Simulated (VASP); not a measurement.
# Tl2Hg (Fd-3m) in VASP: notebook

Runs on Tl2Hg. Level: PBE. Tasks: single point.

All numbers are computed with VASP 6.6.1; they aren't measurements. Logs are shortened: lines on timing, memory, paths and dates and some standing lists are left out, and cuts for length are marked.

### Step 1. The cell of the first run

It takes space group Fd-3m (No. 227, cubic). The conventional cell has a = 8.758 Å, b = 8.758 Å, c = 8.758 Å, α = 90.00°, β = 90.00°, γ = 90.00°. Within 4.1 Å of Tl (site symmetry -3m) lie 6 Tl at 3.10 Å and 6 Hg at 3.63 Å. Hg (site symmetry -43m) has 12 Tl at 3.63 Å and 4 Hg at 3.79 Å within 4.8 Å.

### Step 2. Single point, PBE

Contents of INCAR:

```
PREC = Accurate
ENCUT = 500
EDIFF = 1E-6
ISMEAR = 0
SIGMA = 0.1
LREAL = F
LASPH = T
NELM = 120
ALGO = Normal
ISIF = 2
LWAVE = F
LCHARG = T
GGA = PE
LELF = T
LVHAR = T
NBANDS = 47
GGA_COMPAT = F
```

Contents of KPOINTS:

```
Automatic mesh
0
Gamma
  4 4 4
```

Contents of POSCAR:

```
Tl2Hg
1.0
    0.0000000000      4.3791087457      4.3791087457
    4.3791087457      0.0000000000      4.3791087457
    4.3791087457      4.3791087457      0.0000000000
Tl Hg
4 2
Direct
    0.6250000000      0.6250000000      0.6250000000
    0.1250000000      0.6250000000      0.6250000000
    0.6250000000      0.6250000000      0.1250000000
    0.6250000000      0.1250000000      0.6250000000
    0.0000000000      0.0000000000      0.0000000000
    0.2500000000      0.2500000000      0.2500000000
```

Potentials or basis: VASP PAW PBE potentials, release 64 (Tl_d, Hg).

Run with:

```console
$ cat potpaw_PBE.64/Tl_d/POTCAR potpaw_PBE.64/Hg/POTCAR > POTCAR
$ mpirun -np 1 vasp_std > vasp.out
```

OUTCAR:

```text
PREC = Accurate
   ENCUT = 500
   EDIFF = 1E-6
   ISMEAR = 0
   LREAL = F
   LASPH = T
   NELM = 120
   ISIF = 2
   GGA = PE

 ion  position               nearest neighbor table
   1  0.625  0.625  0.625-   2 3.10   3 3.10   4 3.10   3 3.10   4 3.10   2 3.10   6 3.63   5 3.63
                             6 3.63   5 3.63   6 3.63   5 3.63
   2  0.125  0.625  0.625-   1 3.10   3 3.10   4 3.10   1 3.10   3 3.10   4 3.10   6 3.63   5 3.63
                             5 3.63   6 3.63   5 3.63   6 3.63
   3  0.625  0.625  0.125-   1 3.10   1 3.10   2 3.10   4 3.10   4 3.10   2 3.10   6 3.63   5 3.63
                             6 3.63   5 3.63   6 3.63   5 3.63
   4  0.625  0.125  0.625-   1 3.10   3 3.10   1 3.10   2 3.10   3 3.10   2 3.10   6 3.63   5 3.63
                             6 3.63   5 3.63   6 3.63   5 3.63
   5  0.000  0.000  0.000-   1 3.63   1 3.63   2 3.63   3 3.63   4 3.63   3 3.63   1 3.63   2 3.63
                             4 3.63   4 3.63   3 3.63   2 3.63   6 3.79   6 3.79   6 3.79   6 3.79
   6  0.250  0.250  0.250-   2 3.63   3 3.63   4 3.63   1 3.63   1 3.63   4 3.63   1 3.63   2 3.63
                             3 3.63   2 3.63   3 3.63   4 3.63   5 3.79   5 3.79   5 3.79   5 3.79

  LATTYP: Found a face centered cubic cell.
 ALAT       =     8.7582174914

  Lattice vectors:

 A1 = (   0.0000000000,   4.3791087457,   4.3791087457)
 A2 = (   4.3791087457,   0.0000000000,   4.3791087457)
 A3 = (   4.3791087457,   4.3791087457,   0.0000000000)

Analysis of symmetry for initial positions (statically):
=====================================================================
 Subroutine PRICEL returns:
 Original cell was already a primitive cell.

 Routine SETGRP: Setting up the symmetry group for a
 face centered cubic supercell.

 Subroutine GETGRP returns: Found 48 space group operations
 (whereof 24 operations were pure point group operations)
 out of a pool of 48 trial point group operations.

The static configuration has the point symmetry T_d .
 The point group associated with its full space group is O_h .

Analysis of symmetry for dynamics (positions and initial velocities):
=====================================================================
 Subroutine PRICEL returns:
 Original cell was already a primitive cell.

 Routine SETGRP: Setting up the symmetry group for a
 face centered cubic supercell.

 Subroutine GETGRP returns: Found 48 space group operations
 (whereof 24 operations were pure point group operations)
 out of a pool of 48 trial point group operations.

The dynamic configuration has the point symmetry T_d .
 The point group associated with its full space group is O_h .

 Subroutine INISYM returns: Found 48 space group operations
 (whereof 24 operations are pure point group operations),
 and found     1 'primitive' translations

----------------------------------------------------------------------------------------

                                     Primitive cell

  volume of cell :     167.9528

  direct lattice vectors                    reciprocal lattice vectors
     0.000000000  4.379108746  4.379108746    -0.114178484  0.114178484  0.114178484
     4.379108746  0.000000000  4.379108746     0.114178484 -0.114178484  0.114178484
     4.379108746  4.379108746  0.000000000     0.114178484  0.114178484 -0.114178484

  length of vectors
     6.192994979  6.192994979  6.192994979     0.197762936  0.197762936  0.197762936

  position of ions in fractional coordinates (direct lattice)
     0.625000000  0.625000000  0.625000000
     0.125000000  0.625000000  0.625000000
     0.625000000  0.625000000  0.125000000
     0.625000000  0.125000000  0.625000000
     0.000000000  0.000000000  0.000000000
     0.250000000  0.250000000  0.250000000

  ion indices of the primitive-cell ions
   primitive index   ion index
                 1           1
                 2           2
                 3           3
                 4           4
                 5           5
                 6           6

----------------------------------------------------------------------------------------

 KPOINTS: Automatic mesh

Automatic generation of k-mesh.
 Grid dimensions read from file:
 generate k-points for:    4    4    4

 Generating k-lattice:

  Cartesian coordinates                     Fractional coordinates (reciprocal lattice)
    -0.028544621  0.028544621  0.028544621     0.250000000  0.000000000  0.000000000
     0.028544621 -0.028544621  0.028544621     0.000000000  0.250000000  0.000000000
     0.028544621  0.028544621 -0.028544621     0.000000000  0.000000000  0.250000000

  Length of vectors
     0.049440734  0.049440734  0.049440734

  Shift w.r.t. Gamma in fractional coordinates (k-lattice)
     0.000000000  0.000000000  0.000000000

 Subroutine IBZKPT returns following result:
 ===========================================

 Found      8 irreducible k-points:

 Following reciprocal coordinates:
            Coordinates               Weight
  0.000000  0.000000  0.000000      1.000000
  0.250000  0.000000  0.000000      8.000000
  0.500000  0.000000  0.000000      4.000000
  0.250000  0.250000  0.000000      6.000000
  0.500000  0.250000  0.000000     24.000000
 -0.250000  0.250000  0.000000     12.000000
  0.500000  0.500000  0.000000      3.000000
 -0.250000  0.500000  0.250000      6.000000
   k-points           NKPTS =      8   k-points in BZ     NKDIM =      8   number of bands    NBANDS=     47
   number of dos      NEDOS =    301   number of ions     NIONS =      6
   total plane-waves  NPLWV = 110592
   dimension x,y,z NGX =    48 NGY =   48 NGZ =   48
   dimension x,y,z NGXF=    96 NGYF=   96 NGZF=   96
   ions per type =               4   2
   NGX,Y,Z   is equivalent  to a cutoff of  12.89, 12.89, 12.89 a.u.
   NGXF,Y,Z  is equivalent  to a cutoff of  25.77, 25.77, 25.77 a.u.
 SYSTEM =  unknown system
   PREC   = accura    normal or accurate (medium, high low for compatibility)
   ISTART =      0    job   : 0-new  1-cont  2-samecut
   ICHARG =      2    charge: 1-file 2-atom 10-const
   ISPIN  =      1    spin polarized calculation?
   LNONCOLLINEAR =      F non collinear calculations
   LSORBIT =      F    spin-orbit coupling
   LASPH  =      T    aspherical Exc in radial PAW
   ENCUT  =  500.0 eV  36.75 Ry    6.06 a.u.  11.29 11.29 11.29*2*pi/ulx,y,z
   NELM   =    120;   NELMIN=  2; NELMDL= -5     # of ELM steps
   EDIFF  = 0.1E-05   stopping-criterion for ELM
   LREAL  =      F    real-space projection
   EDIFFG = 0.1E-04   stopping-criterion for IOM
   NSW    =      0    number of steps for IOM
   IBRION =     -1    ionic relax: 0-MD 1-quasi-New 2-CG
   NFREE  =      0    steps in history (QN), initial steepest desc. (CG)
   ISIF   =      2    stress and relaxation
   ISYM   =      2    0-nonsym 1-usesym 2-fastsym
   POTIM  = 0.5000    time-step for ionic-motion
   TEBEG  =    0.0;   TEEND  =   0.0 temperature during run
   PSTRESS=    0.0 pullay stress
   NELECT =      76.0000    total number of electrons
   NUPDOWN=      -1.0000    fix difference up-down
   EMIN   =  10.00;   EMAX   =-10.00  energy-range for DOS
   EFERMI =   0.00;   METHOD = LEGACY
   ISMEAR =     0;   SIGMA  =   0.10  broadening in eV -4-tet -1-fermi 0-gaus
   EFERMI_NEDOS =   21; number of points for ismear=-14 and -15
   IALGO  =     38    algorithm
   IMIX   =      4    mixing-type and parameters
     AMIX     =   0.40;   BMIX     =  1.00
     AMIX_MAG =   1.60;   BMIX_MAG =  1.00
  volume/ion in A,a.u.               =      27.99       188.90
  Fermi-wavevector in a.u.,A,eV,Ry     =   1.256851  2.375103 21.492759  1.579673
  Thomas-Fermi vector in A             =   2.390538
   LORBIT       =      0    0 simple, 1 ext, 2 COOP (PROOUT), +10 PAW based schemes
   GGA     = PE    functional components
   LHFCALC =     F    Hartree Fock is set to
   AEXX    =    0.0000 exact exchange contribution
   IVDW    =     0    specifies the selected vdW correction
   LEPSILON=     F    determine dielectric tensor
   LRPA    =     F    only Hartree local field effects (RPA)
 non-spin polarized calculation
 Gauss-broadening in eV      SIGMA  =   0.10
  energy-cutoff  :      500.00
  volume of cell :      167.95
 maximum number of plane-waves:      4314
 NGX is ok and might be reduce to    48

 number of electron      75.9999992 magnetization

 Free energy of the ion-electron system (eV)
  ---------------------------------------------------
  ext. energy  EPLUGINS =         0.00000000
  ---------------------------------------------------
  free energy    TOTEN  =        -8.13801466 eV

  energy without entropy =       -8.10676237  energy(sigma->0) =       -8.12238852

 E-fermi :   5.0073     XC(G=0): -10.1436

 val. band max:        5.0058446973   @ k =   0.5000   0.2500   0.0000
 cond. band min:       5.1444049502   @ k =  -0.2500   0.2500   0.0000
 fundamental gap:      0.1385602528
 Fermi energy:         5.0073447678

 k-point     1 :       0.0000    0.0000    0.0000
  band No.  band energies     occupation
      1      -7.6281      2.00000
      2      -7.1491      2.00000
      3      -7.1491      2.00000
      4      -7.1491      2.00000
      5      -7.0411      2.00000
      6      -7.0411      2.00000
[... 39 lines left out ...]
     46      12.1651      0.00000
     47      12.1651      0.00000

 k-point     2 :       0.2500    0.0000    0.0000
  band No.  band energies     occupation
      1      -7.4934      2.00000
      2      -7.0953      2.00000
      3      -7.0847      2.00000
      4      -7.0847      2.00000
      5      -6.9319      2.00000
      6      -6.9319      2.00000
[... 39 lines left out ...]
     46      10.2042      0.00000
     47      10.6089      0.00000

 k-point     3 :       0.5000    0.0000    0.0000
  band No.  band energies     occupation
      1      -7.3646      2.00000
      2      -7.0580      2.00000
      3      -7.0580      2.00000
      4      -6.9290      2.00000
      5      -6.6738      2.00000
      6      -6.6232      2.00000
[... 239 lines left out ...]
     46       9.3146      0.00000
     47      10.4895      0.00000

 k-point     8 :      -0.2500    0.5000    0.2500
  band No.  band energies     occupation
      1      -7.0116      2.00000
      2      -7.0116      2.00000
      3      -6.9749      2.00000
      4      -6.9749      2.00000
      5      -6.6731      2.00000
      6      -6.6731      2.00000
[... 39 lines left out ...]
     46       9.6494      0.00000
     47      11.4771      0.00000

------------------------ aborting loop because EDIFF is reached ----------------------------------------

  FORCE on cell =-STRESS in cart. coord.  units (eV):
  Direction    XX          YY          ZZ          XY          YZ          ZX
  --------------------------------------------------------------------------------------
  -------------------------------------------------------------------------------------
  Total        5.6567003      5.6567003      5.6567003      0.0000000     -0.0000000      0.0000000
  in kB       53.9618172     53.9618172     53.9618172      0.0000000     -0.0000000      0.0000000
  external PRESSURE =      53.9618172 kB  Pullay stress =       0.0000000 kB

 VOLUME and BASIS-vectors are now :
 -----------------------------------------------------------------------------
  energy-cutoff  :      500.00
  volume of cell :      167.95
      direct lattice vectors                 reciprocal lattice vectors
     0.000000000  4.379108746  4.379108746    -0.114178484  0.114178484  0.114178484
     4.379108746  0.000000000  4.379108746     0.114178484 -0.114178484  0.114178484
     4.379108746  4.379108746  0.000000000     0.114178484  0.114178484 -0.114178484

 POSITION                                       TOTAL-FORCE (eV/Angst)
 -----------------------------------------------------------------------------------
      5.47389      5.47389      5.47389        -0.000000     -0.000000      0.000000
      5.47389      3.28433      3.28433        -0.000000     -0.000000      0.000000
      3.28433      3.28433      5.47389        -0.000000     -0.000000     -0.000000
      3.28433      5.47389      3.28433        -0.000000     -0.000000     -0.000000
      0.00000      0.00000      0.00000         0.000000      0.000000     -0.000000
      2.18955      2.18955      2.18955         0.000000     -0.000000      0.000000
 -----------------------------------------------------------------------------------
    total drift:                                0.000000      0.000000     -0.000000

  FREE ENERGIE OF THE ION-ELECTRON SYSTEM (eV)
  ---------------------------------------------------
  free  energy   TOTEN  =        -8.1380146580 eV

  energy  without entropy=       -8.1067623727  energy(sigma->0) =       -8.12238852
```

Wall time 1.8 min (1 thread of Intel Xeon 8481C, shared host); peak memory 0.33 GiB.

What came out:

```
Free energy            : -8.1380 eV
Pressure               : 5.4 GPa
Band gap on the k mesh : zero (bands 38 and 39 overlap by 2.55 eV)
```

Caveat: the cell stands under pressure; spin-orbit coupling is left out, which moves the levels of the heavy elements.

### Step 3. Single point, PBE

This run uses another cell than the first one, of 33.11 Å³/atom.

INCAR: that of step 2 with these lines changed.

```diff
@@ -11,6 +11,4 @@
 LWAVE = F
-LCHARG = T
+LCHARG = F
 GGA = PE
-LELF = T
-LVHAR = T
 NBANDS = 47
```

Contents of KPOINTS:

```
Automatic mesh
0
Gamma
  8 8 8
```

Contents of POSCAR:

```
Tl2Hg
1.0
    0.0000000000      4.6311803209      4.6311803209
    4.6311803209      0.0000000000      4.6311803209
    4.6311803209      4.6311803209      0.0000000000
Tl Hg
4 2
Direct
    0.1250000000      0.1250000000      0.1250000000
    0.6250000000      0.1250000000      0.1250000000
    0.1250000000      0.1250000000      0.6250000000
    0.1250000000      0.6250000000      0.1250000000
    0.5000000000      0.5000000000      0.5000000000
    0.7500000000      0.7500000000      0.7500000000
```

Potentials or basis: VASP PAW PBE potentials, release 64 (Tl_d, Hg).

Run with:

```console
$ cat potpaw_PBE.64/Tl_d/POTCAR potpaw_PBE.64/Hg/POTCAR > POTCAR
$ mpirun -np 1 vasp_std > vasp.out
```

Run time: 3.6 min. Hardware: 1 thread of Intel Xeon 8481C, shared host; peak memory 0.43 GiB.

It converged, with:

```yaml
Free_energy: -8.5933 eV
Pressure: 0.0 GPa
Band_gap_on_the_k_mesh: zero (bands 38 and 39 overlap by 1.89 eV)
```

Levels at points of the mesh, in eV from the Fermi level:
```tsv
k point	band 34	band 35	band 36	band 37	band 38	band 39	band 40	band 41	band 42	band 43
(0.00, 0.00, 0.00)	-4.21	-3.25	-3.10	-1.71	-1.10	-1.10	-1.10	0.94	0.94	2.07
(0.50, 0.00, 0.00)	-4.43	-3.89	-2.68	-0.98	-0.98	-0.58	1.86	1.86	2.55	2.55
(0.50, 0.50, 0.00)	-5.06	-3.84	-3.84	0.80	0.80	0.89	0.89	2.89	2.89	2.98
```

Caveat: spin-orbit coupling is left out, which moves the levels of the heavy elements.

The gap in the log of VASP goes by the Fermi energy; the results here count the filled bands.